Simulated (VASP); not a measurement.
# MgSe (P6_3mc) in VASP: notebook, part 2 of 3

VASP 6.6.1. Earlier steps stand in the parts before.

### 4 Electric field gradients, PBE (zz strain of -3 %)

INCAR reads:

```
  PREC = Accurate
  ENCUT = 520
  EDIFF = 1E-8
  ISMEAR = -1
  SIGMA = 0.01
  LREAL = False
  LASPH = True
  NELM = 120
  ALGO = Normal
  ISIF = 2
  LWAVE = False
  LCHARG = False
  GGA = PE
  LEFG = True
  NBANDS = 16
  GGA_COMPAT = False
```

KPOINTS reads:

```
regular mesh
0
Gamma
  7 7 4
```

POSCAR reads:

```
MgSe
1.0
    4.2214672133      0.0000000000      0.0000000000
   -2.1107336067      3.6558978480      0.0000000000
    0.0000000000      0.0000000000      6.6122162951
Mg Se
2 2
Direct
    0.6666666667      0.3333333333      0.4983122400
    0.3333333333      0.6666666667      0.9983122400
    0.6666666667      0.3333333333      0.8766877600
    0.3333333333      0.6666666667      0.3766877600
```

Potentials or basis: VASP PAW PBE potentials, release 64 (Mg, Se).

The run is started by

```
$ cat potpaw_PBE.64/Mg/POTCAR potpaw_PBE.64/Se/POTCAR > POTCAR
$ mpirun -np 1 vasp_std > vasp.out
```

OUTCAR:

```text
PREC = Accurate
   ENCUT = 520
   EDIFF = 1E-8
   ISMEAR = -1
   LREAL = False
   LASPH = True
   NELM = 120
   ISIF = 2
   GGA = PE

 ion  position               nearest neighbor table
   1  0.667  0.333  0.498-   3 2.50   4 2.57   4 2.57   4 2.57
   2  0.333  0.667  0.998-   4 2.50   3 2.57   3 2.57   3 2.57
   3  0.667  0.333  0.877-   1 2.50   2 2.57   2 2.57   2 2.57
   4  0.333  0.667  0.377-   2 2.50   1 2.57   1 2.57   1 2.57

  LATTYP: Found a hexagonal cell.
 ALAT       =     4.2214672133
 C/A-ratio  =     1.5663313159

  Lattice vectors:

 A1 = (   4.2214672133,   0.0000000000,   0.0000000000)
 A2 = (  -2.1107336067,   3.6558978480,   0.0000000000)
 A3 = (   0.0000000000,   0.0000000000,   6.6122162951)

Analysis of symmetry for initial positions (statically):
=====================================================================
 Subroutine PRICEL returns:
 Original cell was already a primitive cell.

 Routine SETGRP: Setting up the symmetry group for a
 hexagonal supercell.

 Subroutine GETGRP returns: Found 12 space group operations
 (whereof  6 operations were pure point group operations)
 out of a pool of 24 trial point group operations.

The static configuration has the point symmetry C_3v.
 The point group associated with its full space group is C_6v.

Analysis of symmetry for dynamics (positions and initial velocities):
=====================================================================
 Subroutine PRICEL returns:
 Original cell was already a primitive cell.

 Routine SETGRP: Setting up the symmetry group for a
 hexagonal supercell.

 Subroutine GETGRP returns: Found 12 space group operations
 (whereof  6 operations were pure point group operations)
 out of a pool of 24 trial point group operations.

The dynamic configuration has the point symmetry C_3v.
 The point group associated with its full space group is C_6v.

 Subroutine INISYM returns: Found 12 space group operations
 (whereof  6 operations are pure point group operations),
 and found     1 'primitive' translations

----------------------------------------------------------------------------------------

                                     Primitive cell

  volume of cell :     102.0480

  direct lattice vectors                    reciprocal lattice vectors
     4.221467213  0.000000000  0.000000000     0.236884464  0.136765309  0.000000000
    -2.110733607  3.655897848  0.000000000     0.000000000  0.273530619  0.000000000
     0.000000000  0.000000000  6.612216295     0.000000000  0.000000000  0.151235222

  length of vectors
     4.221467213  4.221467213  6.612216295     0.273530619  0.273530619  0.151235222

  position of ions in fractional coordinates (direct lattice)
     0.666666667  0.333333333  0.498312240
     0.333333333  0.666666667  0.998312240
     0.666666667  0.333333333  0.876687760
     0.333333333  0.666666667  0.376687760

  ion indices of the primitive-cell ions
   primitive index   ion index
                 1           1
                 2           2
                 3           3
                 4           4

[... 86 lines left out ...]
   EFERMI_NEDOS =   21; number of points for ismear=-14 and -15
   IALGO  =     38    algorithm
   IMIX   =      4    mixing-type and parameters
     AMIX     =   0.40;   BMIX     =  1.00
     AMIX_MAG =   1.60;   BMIX_MAG =  1.00
  volume/ion in A,a.u.               =      25.51       172.16
  Fermi-wavevector in a.u.,A,eV,Ry     =   0.882768  1.668190 10.602742  0.779280
  Thomas-Fermi vector in A             =   2.003444
   LORBIT       =      0    0 simple, 1 ext, 2 COOP (PROOUT), +10 PAW based schemes
   GGA     = PE    functional components
   LHFCALC =     F    Hartree Fock is set to
   AEXX    =    0.0000 exact exchange contribution
   IVDW    =     0    specifies the selected vdW correction
   LEPSILON=     F    determine dielectric tensor
   LRPA    =     F    only Hartree local field effects (RPA)
 non-spin polarized calculation
  energy-cutoff  :      520.00
  volume of cell :      102.05
 maximum number of plane-waves:      2768
 NGX is ok and might be reduce to    32
   NGX = 15   NGY = 15   NGZ = 25

 number of electron      16.0000000 magnetization

 Free energy of the ion-electron system (eV)
  ---------------------------------------------------
  ext. energy  EPLUGINS =         0.00000000
  ---------------------------------------------------
  free energy    TOTEN  =       -14.99701109 eV

  energy without entropy =      -14.99701109  energy(sigma->0) =      -14.99701109

 E-fermi :   1.1711     XC(G=0):  -8.2857

 val. band max:        0.9707207113   @ k =   0.0000   0.0000   0.0000
 cond. band min:       3.7107367175   @ k =   0.0000   0.0000   0.0000
 fundamental gap:      2.7400160062
 Fermi energy:         1.1710990618

 k-point     1 :       0.0000    0.0000    0.0000
  band No.  band energies     occupation
      1     -10.8608      2.00000
      2     -10.1870      2.00000
      3      -2.4432      2.00000
      4       0.3123      2.00000
      5       0.3123      2.00000
      6       0.8256      2.00000
[... 433 lines left out ...]
      3      -2.0880      2.00000
      4      -2.0880      2.00000
      5      -0.9637      2.00000
      6      -0.9637      2.00000
[... 8 lines left out ...]
     15       9.3495      0.00000
     16       9.3495      0.00000

------------------------ aborting loop because EDIFF is reached ----------------------------------------

  FORCE on cell =-STRESS in cart. coord.  units (eV):
  Direction    XX          YY          ZZ          XY          YZ          ZX
  --------------------------------------------------------------------------------------
  -------------------------------------------------------------------------------------
  Total        1.1148919      1.1148919      2.9993258     -0.0000000     -0.0000000      0.0000000
  in kB       17.5040616     17.5040616     47.0901089     -0.0000000     -0.0000000      0.0000000
  external PRESSURE =      27.3660773 kB  Pullay stress =       0.0000000 kB

 VOLUME and BASIS-vectors are now :
 -----------------------------------------------------------------------------
  energy-cutoff  :      520.00
  volume of cell :      102.05
      direct lattice vectors                 reciprocal lattice vectors
     4.221467213  0.000000000  0.000000000     0.236884464  0.136765309  0.000000000
    -2.110733607  3.655897848  0.000000000     0.000000000  0.273530619  0.000000000
     0.000000000  0.000000000  6.612216295     0.000000000  0.000000000  0.151235222

 POSITION                                       TOTAL-FORCE (eV/Angst)
 -----------------------------------------------------------------------------------
      2.11073      1.21863      3.29495        -0.000000     -0.000000     -0.281109
     -0.00000      2.43727      6.60106        -0.000000      0.000000     -0.281109
      2.11073      1.21863      5.79685         0.000000      0.000000      0.281109
     -0.00000      2.43727      2.49074        -0.000000     -0.000000      0.281109
 -----------------------------------------------------------------------------------
    total drift:                               -0.000000     -0.000000      0.001015

  FREE ENERGIE OF THE ION-ELECTRON SYSTEM (eV)
  ---------------------------------------------------
  free  energy   TOTEN  =       -14.9970110940 eV

  energy  without entropy=      -14.9970110940  energy(sigma->0) =      -14.99701109

 Electric field gradients (V/A^2)
---------------------------------------------------------------------
 ion       V_xx      V_yy      V_zz      V_xy      V_xz      V_yz
---------------------------------------------------------------------
   1       1.300     1.300    -2.601     0.000    -0.000     0.000
   2       1.300     1.300    -2.601     0.000     0.000    -0.000
   3       7.949     7.948   -15.897    -0.000     0.000    -0.000
   4       7.949     7.948   -15.897    -0.000    -0.000     0.000
---------------------------------------------------------------------

 Electric field gradients after diagonalization (V/A^2)
 (convention: |V_zz| > |V_xx| > |V_yy|)
----------------------------------------------------------------------
 ion       V_xx      V_yy      V_zz     asymmetry (V_yy - V_xx)/ V_zz
----------------------------------------------------------------------
   1       1.300     1.300    -2.601       0.000
   2       1.300     1.300    -2.601       0.000
   3       7.949     7.948   -15.897       0.000
   4       7.949     7.948   -15.897       0.000
----------------------------------------------------------------------

           NMR quadrupolar parameters

 Cq : quadrupolar parameter    Cq=e*Q*V_zz/h
 eta: asymmetry parameters     (V_yy - V_xx)/ V_zz
 Q  : nuclear electric quadrupole moment in mb (millibarn)
----------------------------------------------------------------------
 ion       Cq(MHz)       eta       Q (mb)
----------------------------------------------------------------------
   1      -0.006       0.000       1.000
   2      -0.006       0.000       1.000
   3      -0.038       0.000       1.000
   4      -0.038       0.000       1.000
----------------------------------------------------------------------
```

OSZICAR:

```text
N       E                     dE             d eps       ncg     rms          rms(c)
DAV:   1     0.614555266701E+02    0.61456E+02   -0.57069E+03   768   0.794E+02
DAV:   2    -0.100992486705E+02   -0.71555E+02   -0.65424E+02  1104   0.128E+02
DAV:   3    -0.156304137519E+02   -0.55312E+01   -0.55144E+01  1000   0.395E+01
DAV:   4    -0.156826777613E+02   -0.52264E-01   -0.52258E-01   944   0.463E+00
DAV:   5    -0.156831757236E+02   -0.49796E-03   -0.49796E-03   952   0.466E-01    0.429E+00
DAV:   6    -0.150549030353E+02    0.62827E+00   -0.80583E-01   856   0.396E+00    0.266E+00
DAV:   7    -0.149856620921E+02    0.69241E-01   -0.36869E-01   976   0.268E+00    0.141E+00
DAV:   8    -0.149970618256E+02   -0.11400E-01   -0.18207E-02   832   0.808E-01    0.428E-01
DAV:   9    -0.149966540342E+02    0.40779E-03   -0.47409E-04   984   0.133E-01    0.222E-01
DAV:  10    -0.149970177380E+02   -0.36370E-03   -0.13119E-03   824   0.160E-01    0.621E-02
DAV:  11    -0.149970056770E+02    0.12061E-04   -0.12119E-04   928   0.535E-02    0.324E-02
DAV:  12    -0.149970102897E+02   -0.46127E-05   -0.19774E-05   904   0.210E-02    0.194E-03
DAV:  13    -0.149970111065E+02   -0.81681E-06   -0.17821E-06   912   0.666E-03    0.341E-03
DAV:  14    -0.149970111171E+02   -0.10618E-07   -0.12243E-07   976   0.182E-03    0.219E-03
DAV:  15    -0.149970110910E+02    0.26159E-07   -0.94938E-08   960   0.140E-03    0.293E-04
DAV:  16    -0.149970110940E+02   -0.30363E-08   -0.29346E-09   544   0.303E-04
   1 F= -.14997011E+02 E0= -.14997011E+02  d E =-.426149E-11
```

stdout:

```text
POSCAR found type information on POSCAR MgSe
 POSCAR found :  2 types and       4 ions
 scaLAPACK will be used
 LDA part: xc-table for (Slater+PW92), standard interpolation
 POSCAR, INCAR and KPOINTS ok, starting setup
 FFT: planning ... GRIDC
 FFT: planning ... GRID_SOFT
 FFT: planning ... GRID
 WAVECAR not read
 entering main loop
ion   1

ion   2

ion   3

ion   4
```

It took 70 s on 1 thread of Intel Xeon 8259CL, shared host; peak memory 0.23 GiB.

Results:

```yaml
Free_energy: -14.9970 eV
Pressure: 2.7 GPa
Largest_force: 0.281 eV/Å
Band_gap_on_the_k_mesh: 2.74 eV, direct
```

Forces on the atoms (eV/Å):
```
Mg   0.000  0.000 -0.281
Mg   0.000  0.000 -0.281
Se   0.000  0.000  0.281
Se   0.000  0.000  0.281
```

Electric field gradients, principal values (V/Å²):
```csv
atom,least,middle,greatest (by size)
1 Mg,1.300,1.300,-2.601
2 Mg,1.300,1.300,-2.601
3 Se,7.948,7.949,-15.897
4 Se,7.948,7.949,-15.897
```

Caveat: the cell differs from its parent crystal (zz strain of -3 %); without QUAD_EFG the Cq values of the log hold for a quadrupole moment of 1 mb, not for the nuclei.

### 5 Electric field gradients, PBE (zz strain of -3 %)

INCAR reads:

```
SYSTEM = MgSe
PREC = Accurate
ENCUT = 520
EDIFF = 1E-8
ISMEAR = -1
SIGMA = 0.01
LREAL = .FALSE.
LASPH = .TRUE.
NELM = 120
ALGO = Normal
ISIF = 2
LWAVE = .FALSE.
LCHARG = .FALSE.
GGA = PE
LEFG = .TRUE.
NBANDS = 16
GGA_COMPAT = .FALSE.
```

KPOINTS reads:

```
Automatic mesh
0
G
  7 7 4
  0 0 0
```

POSCAR is that of step 4.

Potentials or basis: VASP PAW PBE potentials, release 64 (Mg, Se).

The run is started by

```
$ cat potpaw_PBE.64/Mg/POTCAR potpaw_PBE.64/Se/POTCAR > POTCAR
$ mpirun -np 1 vasp_std > vasp.out
```

OUTCAR:

```text
SYSTEM = MgSe
   PREC = Accurate
   ENCUT = 520
   EDIFF = 1E-8
   ISMEAR = -1
   LREAL = .FALSE.
   LASPH = .TRUE.
   NELM = 120
   ISIF = 2
   GGA = PE

 ion  position               nearest neighbor table
   1  0.667  0.333  0.498-   3 2.50   4 2.57   4 2.57   4 2.57
   2  0.333  0.667  0.998-   4 2.50   3 2.57   3 2.57   3 2.57
   3  0.667  0.333  0.877-   1 2.50   2 2.57   2 2.57   2 2.57
   4  0.333  0.667  0.377-   2 2.50   1 2.57   1 2.57   1 2.57

  LATTYP: Found a hexagonal cell.
 ALAT       =     4.2214672133
 C/A-ratio  =     1.5663313159

  Lattice vectors:

[... 682 lines left out ...]
 ion       V_xx      V_yy      V_zz      V_xy      V_xz      V_yz
---------------------------------------------------------------------
   1       1.300     1.300    -2.601     0.000    -0.000     0.000
   2       1.300     1.300    -2.601     0.000     0.000    -0.000
   3       7.949     7.948   -15.897    -0.000     0.000    -0.000
   4       7.949     7.948   -15.897    -0.000    -0.000     0.000
---------------------------------------------------------------------

 Electric field gradients after diagonalization (V/A^2)
 (convention: |V_zz| > |V_xx| > |V_yy|)
----------------------------------------------------------------------
 ion       V_xx      V_yy      V_zz     asymmetry (V_yy - V_xx)/ V_zz
----------------------------------------------------------------------
   1       1.300     1.300    -2.601       0.000
   2       1.300     1.300    -2.601       0.000
   3       7.949     7.948   -15.897       0.000
   4       7.949     7.948   -15.897       0.000
----------------------------------------------------------------------

           NMR quadrupolar parameters

 Cq : quadrupolar parameter    Cq=e*Q*V_zz/h
 eta: asymmetry parameters     (V_yy - V_xx)/ V_zz
 Q  : nuclear electric quadrupole moment in mb (millibarn)
----------------------------------------------------------------------
 ion       Cq(MHz)       eta       Q (mb)
----------------------------------------------------------------------
   1      -0.006       0.000       1.000
   2      -0.006       0.000       1.000
   3      -0.038       0.000       1.000
   4      -0.038       0.000       1.000
----------------------------------------------------------------------
```

OSZICAR:

```text
N       E                     dE             d eps       ncg     rms          rms(c)
DAV:   1     0.614555266701E+02    0.61456E+02   -0.57069E+03   768   0.794E+02
DAV:   2    -0.100992486705E+02   -0.71555E+02   -0.65424E+02  1104   0.128E+02
DAV:   3    -0.156304137519E+02   -0.55312E+01   -0.55144E+01  1000   0.395E+01
DAV:   4    -0.156826777613E+02   -0.52264E-01   -0.52258E-01   944   0.463E+00
DAV:   5    -0.156831757236E+02   -0.49796E-03   -0.49796E-03   952   0.466E-01    0.429E+00
DAV:   6    -0.150549030353E+02    0.62827E+00   -0.80583E-01   856   0.396E+00    0.266E+00
DAV:   7    -0.149856620921E+02    0.69241E-01   -0.36869E-01   976   0.268E+00    0.141E+00
DAV:   8    -0.149970618256E+02   -0.11400E-01   -0.18207E-02   832   0.808E-01    0.428E-01
DAV:   9    -0.149966540342E+02    0.40779E-03   -0.47409E-04   984   0.133E-01    0.222E-01
DAV:  10    -0.149970177380E+02   -0.36370E-03   -0.13119E-03   824   0.160E-01    0.621E-02
DAV:  11    -0.149970056770E+02    0.12061E-04   -0.12119E-04   928   0.535E-02    0.324E-02
DAV:  12    -0.149970102897E+02   -0.46127E-05   -0.19774E-05   904   0.210E-02    0.194E-03
DAV:  13    -0.149970111065E+02   -0.81681E-06   -0.17821E-06   912   0.666E-03    0.341E-03
DAV:  14    -0.149970111171E+02   -0.10618E-07   -0.12243E-07   976   0.182E-03    0.219E-03
DAV:  15    -0.149970110910E+02    0.26159E-07   -0.94938E-08   960   0.140E-03    0.293E-04
DAV:  16    -0.149970110940E+02   -0.30363E-08   -0.29346E-09   544   0.303E-04
   1 F= -.14997011E+02 E0= -.14997011E+02  d E =-.426149E-11
```

Wall time 67 s (1 thread of Intel Xeon 8259CL, shared host); peak memory 0.23 GiB.

Results:

```yaml
Free_energy: -14.9970 eV
Pressure: 2.7 GPa
Largest_force: 0.281 eV/Å
Band_gap_on_the_k_mesh: 2.74 eV, direct
```

Forces on the atoms (eV/Å):
```
Mg   0.000  0.000 -0.281
Mg   0.000  0.000 -0.281
Se   0.000  0.000  0.281
Se   0.000  0.000  0.281
```

Levels at points of the mesh, in eV from the valence-band top:
```
           k point  band 5  band 6  band 7  band 8  band 9  band 10  band 11  band 12
(0.00, 0.00, 0.00)   -0.66   -0.15   -0.15    0.00    2.74     3.81     6.68     6.68
(0.00, 0.00, 0.50)   -0.41   -0.41   -0.41   -0.41    4.19     4.19     6.86     6.86
```

Electric field gradients, principal values (V/Å²):
| atom | least | middle | greatest (by size) |
| --- | --- | --- | --- |
| 1 Mg | 1.300 | 1.300 | -2.601 |
| 2 Mg | 1.300 | 1.300 | -2.601 |
| 3 Se | 7.948 | 7.949 | -15.897 |
| 4 Se | 7.948 | 7.949 | -15.897 |

Caveat: the cell differs from its parent crystal (zz strain of -3 %); without QUAD_EFG the Cq values of the log hold for a quadrupole moment of 1 mb, not for the nuclei.

(Continued in part 3 of 3.)
